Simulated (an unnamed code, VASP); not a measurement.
# Ni: VASP beside the unnamed code

File INCAR:

```
SYSTEM = Ni
ALGO     = Normal         ! electronic algorithm
EDIFF    = 1E-7           ! SCF threshold, eV
ENCUT    = 520            ! plane-wave cutoff, eV
ISIF     = 2              ! what is computed and relaxed
ISMEAR   = -1             ! smearing method
ISPIN    = 2              ! spin polarisation
LASPH    = .True.         ! aspherical terms in the spheres
LCHARG   = .False.        ! write CHGCAR
LMAXMIX  = 4              ! l up to which the mixer works
LORBIT   = 11             ! projections on sites
LREAL    = .False.        ! projectors in reciprocal space
LWAVE    = .False.        ! write WAVECAR
MAGMOM   = 1.5            ! initial moments
NBANDS   = 15             ! bands
NELM     = 150            ! most SCF steps
PREC     = Accurate       ! precision mode
SIGMA    = 0.05           ! smearing width, eV
```

File KPOINTS:

```
k-points
0
Gamma
  20 20 20
  0 0 0
```

File POSCAR:

```
Ni
1.0
    0.0000000000      1.8026244894      1.8026244894
    1.8026244894      0.0000000000      1.8026244894
    1.8026244894      1.8026244894      0.0000000000
Ni
1
Direct
    0.0000000000      0.0000000000      0.0000000000
```

Input for the unnamed code:

```yaml
crystal:
  lattice:
    - [0.0, 1.8026244894, 1.8026244894]
    - [1.8026244894, 0.0, 1.8026244894]
    - [1.8026244894, 1.8026244894, 0.0]
  atoms:
    - { symbol: Ni, position: [0.0, 0.0, 0.0], spin: 1.5 }
magnetization:
  spin_polarized: true
kpoints:
  mp_grid: { grid: [20, 20, 20] }
  band_path:
    path:
      - [0.0, 0.0, 0.0]
      - [0.5, 0.0, 0.5]
      - [0.625, 0.25, 0.625]
      - [0.375, 0.375, 0.75]
      - [0.0, 0.0, 0.0]
      - [0.5, 0.5, 0.5]
      - [0.5, 0.25, 0.75]
      - [0.5, 0.0, 0.5]
    npoints: 5
scf:
  occupations: { method: fermi_dirac, width: 0.05 }
hamiltonian:
  xc: lda
  pseudopotentials: { kind: all_electron, lapw: { basis_error: 0.00025 } }
output:
  forces: true
  stress: true
  eigenvalues: true
```

Change from the starting cell: volume scaled by 1.06.

Alike in both runs: task single point; functional LDA; k mesh 20 × 20 × 20; occupations fermi-dirac, width 0.05 eV; collinear spin.

|  | VASP | unnamed code |
| --- | --- | --- |
| version | VASP 6.6.1 | unnamed code |
| potentials or method | VASP PAW LDA potentials, release 64 (Ni), cutoff 520 eV | all-electron LAPW, scalar-relativistic |

```tsv
	VASP	unnamed code	unnamed code less VASP
pressure (GPa)	-26.8	-27.2	-0.39
net moment per atom (μB)	0.62	0.64	+0.017
size of the moment on the site where the two differ most (μB)	0.63	0.66	+0.027
```

LDA's correlation is that of Perdew and Zunger in VASP and of Perdew and Wang (1992) in the unnamed code. Site moments also hang on the region over which each program counts them. The unnamed code ran all-electron here, and VASP with PAW potentials.

How long it took:

|  | VASP | unnamed code |
| --- | --- | --- |
| wall time | not given | 38 s |
| run on | 1 core | 1 thread |
| processor | Intel Xeon Platinum 8488C (Sapphire Rapids) | Intel Xeon Platinum 8488C (Sapphire Rapids) |
| launch command | `mpirun -np 1 vasp_std > vasp.out` | `dft run input.yaml --threads 1 --pin off --max-ram 3072MiB --backend cpu --events-out ev --progress --plain --runs-dir out` |

Each run was timed once on a host shared with other jobs, which can slow it. A run may also have computed things that aren't shown. The unnamed code was a development build.
